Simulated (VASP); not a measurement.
# SiNi2 (Pnma) in VASP: relaxation of shape and atoms at fixed volume with PBE

Aim: the relaxation of shape and atoms at fixed volume of SiNi2 with PBE.

Everything below comes from runs of VASP 6.6.1. Logs are shortened: lines on timing, memory, paths and dates and some standing lists are left out, and cuts for length are marked.

## 1. The cell of the first run

Symmetry: Pnma, No. 62, orthorhombic system. Conventional cell: a = 4.971 Å, b = 3.692 Å, c = 7.005 Å, α = 90.00°, β = 90.00°, γ = 90.00°. Si (site symmetry m) has 10 Ni at 2.29 to 2.73 Å within 3.0 Å. Ni (site symmetry m) has 5 Si at 2.32 to 2.55 Å and 8 Ni at 2.55 to 2.69 Å within 3.1 Å. Ni (site symmetry m) has 5 Si at 2.29 to 2.73 Å and 8 Ni at 2.55 to 2.69 Å within 3.0 Å.

## 2. Relaxation of shape and atoms at fixed volume, PBE (10.72 Å³/atom)

INCAR reads:

```
PREC = Accurate
ENCUT = 600
EDIFF = 1E-7
ISMEAR = 0
SIGMA = 0.1
LREAL = F
LASPH = T
NELM = 120
ALGO = Normal
ISIF = 4
LWAVE = F
LCHARG = F
GGA = PE
IBRION = 2
NSW = 50
EDIFFG = -0.01
GGA_COMPAT = F
NELMIN = 4
KPAR = 4
```

KPOINTS reads:

```
regular mesh
0
Gamma
  8 10 6
```

POSCAR reads:

```
SiNi2
1.0
    4.9713304108      0.0000000000      0.0000000000
    0.0000000000      3.6922309591      0.0000000000
    0.0000000000      0.0000000000      7.0050683719
Si Ni
4 8
Direct
    0.2867796864      0.7500000000      0.6147108609
    0.7132203136      0.2500000000      0.3852891391
    0.2132203136      0.2500000000      0.1147108609
    0.7867796864      0.7500000000      0.8852891391
    0.9593959778      0.7500000000      0.2038409272
    0.0406040222      0.2500000000      0.7961590728
    0.5406040222      0.2500000000      0.7038409272
    0.4593959778      0.7500000000      0.2961590728
    0.8305791974      0.7500000000      0.5603012823
    0.1694208026      0.2500000000      0.4396987177
    0.6694208026      0.2500000000      0.0603012823
    0.3305791974      0.7500000000      0.9396987177
```

Potentials or basis: VASP PAW PBE potentials, release 64 (Si, Ni).

Command:

```sh
> cat potpaw_PBE.64/Si/POTCAR potpaw_PBE.64/Ni/POTCAR > POTCAR
> mpirun -np 4 vasp_std > vasp.out
```

OUTCAR:

```text
PREC = Accurate
   ENCUT = 600
   EDIFF = 1E-7
   ISMEAR = 0
   LREAL = F
   LASPH = T
   NELM = 120
   ISIF = 4
   GGA = PE
   IBRION = 2
   NSW = 50
   EDIFFG = -0.01
   NELMIN = 4

 ion  position               nearest neighbor table
   1  0.287  0.750  0.615-  12 2.29  10 2.29  10 2.29   9 2.30   7 2.32   7 2.32   8 2.39   6 2.55
                             6 2.55   9 2.73   4 3.13   4 3.13
   2  0.713  0.250  0.385-  11 2.29   9 2.29   9 2.29  10 2.30   8 2.32   8 2.32   7 2.39   5 2.55
                             5 2.55  10 2.73   3 3.13   3 3.13
   3  0.213  0.250  0.115-  10 2.29  12 2.29  12 2.29  11 2.30   5 2.32   5 2.32   6 2.39   8 2.55
                             8 2.55  11 2.73   2 3.13   2 3.13
   4  0.787  0.750  0.885-   9 2.29  11 2.29  11 2.29  12 2.30   6 2.32   6 2.32   5 2.39   7 2.55
                             7 2.55  12 2.73   1 3.13   1 3.13
   5  0.959  0.750  0.204-   3 2.32   3 2.32   4 2.39  11 2.55  11 2.55   2 2.55   2 2.55   8 2.57
                             8 2.57   9 2.58  12 2.61  10 2.69  10 2.69
   6  0.041  0.250  0.796-   4 2.32   4 2.32   3 2.39  12 2.55  12 2.55   1 2.55   1 2.55   7 2.57
                             7 2.57  10 2.58  11 2.61   9 2.69   9 2.69
   7  0.541  0.250  0.704-   1 2.32   1 2.32   2 2.39   9 2.55   9 2.55   4 2.55   4 2.55   6 2.57
                             6 2.57  11 2.58  10 2.61  12 2.69  12 2.69
   8  0.459  0.750  0.296-   2 2.32   2 2.32   1 2.39  10 2.55  10 2.55   3 2.55   3 2.55   5 2.57
                             5 2.57  12 2.58   9 2.61  11 2.69  11 2.69
   9  0.831  0.750  0.560-   4 2.29   2 2.29   2 2.29   1 2.30   7 2.55   7 2.55   5 2.58   8 2.61
                            10 2.64  10 2.64   6 2.69   6 2.69   1 2.73
  10  0.169  0.250  0.440-   3 2.29   1 2.29   1 2.29   2 2.30   8 2.55   8 2.55   6 2.58   7 2.61
                             9 2.64   9 2.64   5 2.69   5 2.69   2 2.73
  11  0.669  0.250  0.060-   2 2.29   4 2.29   4 2.29   3 2.30   5 2.55   5 2.55   7 2.58   6 2.61
                            12 2.64  12 2.64   8 2.69   8 2.69   3 2.73
  12  0.331  0.750  0.940-   1 2.29   3 2.29   3 2.29   4 2.30   6 2.55   6 2.55   8 2.58   5 2.61
                            11 2.64  11 2.64   7 2.69   7 2.69   4 2.73

  LATTYP: Found a simple orthorhombic cell.
 ALAT       =     3.6922309591
 B/A-ratio  =     1.3464299676
 C/A-ratio  =     1.8972454458

  Lattice vectors:

 A1 = (   0.0000000000,  -3.6922309591,   0.0000000000)
 A2 = (   4.9713304108,   0.0000000000,   0.0000000000)
 A3 = (   0.0000000000,   0.0000000000,   7.0050683719)

Analysis of symmetry for initial positions (statically):
=====================================================================
 Subroutine PRICEL returns:
 Original cell was already a primitive cell.

 Routine SETGRP: Setting up the symmetry group for a
 simple orthorhombic supercell.

 Subroutine GETGRP returns: Found  8 space group operations
 (whereof  2 operations were pure point group operations)
 out of a pool of  8 trial point group operations.

[... 148 lines left out ...]
   NUPDOWN=      -1.0000    fix difference up-down
   EMIN   =  10.00;   EMAX   =-10.00  energy-range for DOS
   EFERMI =   0.00;   METHOD = LEGACY
   ISMEAR =     0;   SIGMA  =   0.10  broadening in eV -4-tet -1-fermi 0-gaus
   EFERMI_NEDOS =   21; number of points for ismear=-14 and -15
   IALGO  =     38    algorithm
   IMIX   =      4    mixing-type and parameters
     AMIX     =   0.40;   BMIX     =  1.00
     AMIX_MAG =   1.60;   BMIX_MAG =  1.00
  volume/ion in A,a.u.               =      10.72        72.31
  Fermi-wavevector in a.u.,A,eV,Ry     =   1.485162  2.806550 30.010471  2.205707
  Thomas-Fermi vector in A             =   2.598609
   LORBIT       =      0    0 simple, 1 ext, 2 COOP (PROOUT), +10 PAW based schemes
   GGA     = PE    functional components
   LHFCALC =     F    Hartree Fock is set to
   AEXX    =    0.0000 exact exchange contribution
   IVDW    =     0    specifies the selected vdW correction
   LEPSILON=     F    determine dielectric tensor
   LRPA    =     F    only Hartree local field effects (RPA)
 conjugate gradient relaxation of ions
 non-spin polarized calculation
 Gauss-broadening in eV      SIGMA  =   0.10
  energy-cutoff  :      600.00
  volume of cell :      128.58
 maximum number of plane-waves:      4320
 NGX is ok and might be reduce to    40

--------------------------------------- Ionic step        1  -------------------------------------------

 number of electron      95.9999988 magnetization

 Free energy of the ion-electron system (eV)
  ---------------------------------------------------
  ext. energy  EPLUGINS =         0.00000000
  ---------------------------------------------------
  free energy    TOTEN  =       -72.02604816 eV

  energy without entropy =      -71.99650101  energy(sigma->0) =      -72.01127459

------------------------ aborting loop because EDIFF is reached ----------------------------------------

  FORCE on cell =-STRESS in cart. coord.  units (eV):
  Direction    XX          YY          ZZ          XY          YZ          ZX
  --------------------------------------------------------------------------------------
  -------------------------------------------------------------------------------------
  Total        5.0546480      5.7559426      5.4258018      0.0000000      0.0000000      0.0000000
  in kB       62.9836216     71.7221284     67.6083977      0.0000000      0.0000000      0.0000000
  external PRESSURE =      67.4380492 kB  Pullay stress =       0.0000000 kB
[... 309 lines left out ...]
--------------------------------------- Ionic step        8  -------------------------------------------

 number of electron      95.9999974 magnetization

 Free energy of the ion-electron system (eV)
  ---------------------------------------------------
  ext. energy  EPLUGINS =         0.00000000
  ---------------------------------------------------
  free energy    TOTEN  =       -72.03349915 eV

  energy without entropy =      -72.00181654  energy(sigma->0) =      -72.01765784

 E-fermi :  11.4330     XC(G=0): -13.0301

 val. band max:       11.4324806431   @ k =   0.1250   0.1000   0.0000
 cond. band min:      11.4347854555   @ k =   0.0000   0.5000   0.3333
 fundamental gap:      0.0023048124
 Fermi energy:        11.4329805758

 k-point     1 :       0.0000    0.0000    0.0000
  band No.  band energies     occupation
      1      -1.3839      2.00000
      2       1.2119      2.00000
      3       1.2874      2.00000
      4       3.2122      2.00000
      5       4.7300      2.00000
      6       5.1960      2.00000
[... 1429 lines left out ...]
     56      16.0097      0.00000
     57      16.2397      0.00000

 [... further k-points ...]
[... 5 lines left out ...]
  --------------------------------------------------------------------------------------
  -------------------------------------------------------------------------------------
  Total        4.9458124      4.9419751      4.8778629     -0.0000000      0.0000000      0.0000000
  in kB       61.6274723     61.5796573     60.7807853     -0.0000000      0.0000000      0.0000000
  external PRESSURE =      61.3293050 kB  Pullay stress =       0.0000000 kB
[... 27 lines left out ...]
  FREE ENERGIE OF THE ION-ELECTRON SYSTEM (eV)
  ---------------------------------------------------
  free  energy   TOTEN  =       -72.0334991541 eV

  energy  without entropy=      -72.0018165350  energy(sigma->0) =      -72.01765784

 reached required accuracy - stopping structural energy minimisation
```

Run time: 40 min. Hardware: 4 MPI ranks of AMD EPYC 9755, shared host; peak memory 0.77 GiB.

Results:

| Property | Result |
| --- | --- |
| Free energy | -72.0335 eV |
| Energy gained by relaxing | 0.6 meV/atom |
| Ionic steps | 8 |
| Pressure after relaxing | 6.1 GPa |
| Largest force after relaxing | 0.009 eV/Å |
| Band gap on the k mesh | zero (bands 48 and 49 overlap by 1.75 eV) |

Forces on the atoms (eV/Å):
```
Si   0.002  0.000 -0.009
Si  -0.002  0.000  0.009
Si  -0.002  0.000 -0.009
Si   0.002  0.000  0.009
Ni  -0.002  0.000  0.001
Ni   0.002  0.000 -0.001
Ni   0.002  0.000  0.001
Ni  -0.002  0.000 -0.001
Ni   0.003  0.000  0.001
Ni  -0.003  0.000 -0.001
Ni  -0.003  0.000  0.001
Ni   0.003  0.000 -0.001
```

Step by step:
| step | energy change (eV) | largest force (eV/Å) | pressure (GPa) | volume (Å³) |
| --- | --- | --- | --- | --- |
| 1 | 0.0000 | 0.0825 | 6.74 | 128.58 |
| 2 | -0.0022 | 0.0547 | 6.57 | 128.58 |
| 3 | -0.0042 | 0.0813 | 6.38 | 128.58 |
| 4 | -0.0058 | 0.0588 | 6.30 | 128.58 |
| 5 | -0.0071 | 0.0266 | 6.15 | 128.58 |
| 6 | -0.0073 | 0.0162 | 6.15 | 128.58 |
| 7 | -0.0074 | 0.0147 | 6.14 | 128.58 |
| 8 | -0.0075 | 0.0089 | 6.13 | 128.58 |

Final structure:
```xyz
12
Lattice="4.9365 0.0000 0.0000 0.0000 3.7066 0.0000 0.0000 0.0000 7.0271" Properties=species:S:1:pos:R:3 pbc="T T T"
Si    1.4355    2.7800    4.3148
Si    3.5010    0.9267    2.7123
Si    1.0328    0.9267    0.8012
Si    3.9038    2.7800    6.2259
Ni    4.7270    2.7800    1.4518
Ni    0.2095    0.9267    5.5753
Ni    2.6778    0.9267    4.9653
Ni    2.2587    2.7800    2.0618
Ni    4.0918    2.7800    3.9363
Ni    0.8448    0.9267    3.0908
Ni    3.3130    0.9267    0.4228
Ni    1.6235    2.7800    6.6043
```

Spin polarisation is off, so any magnetic state and its effect on volume and gap are missing.
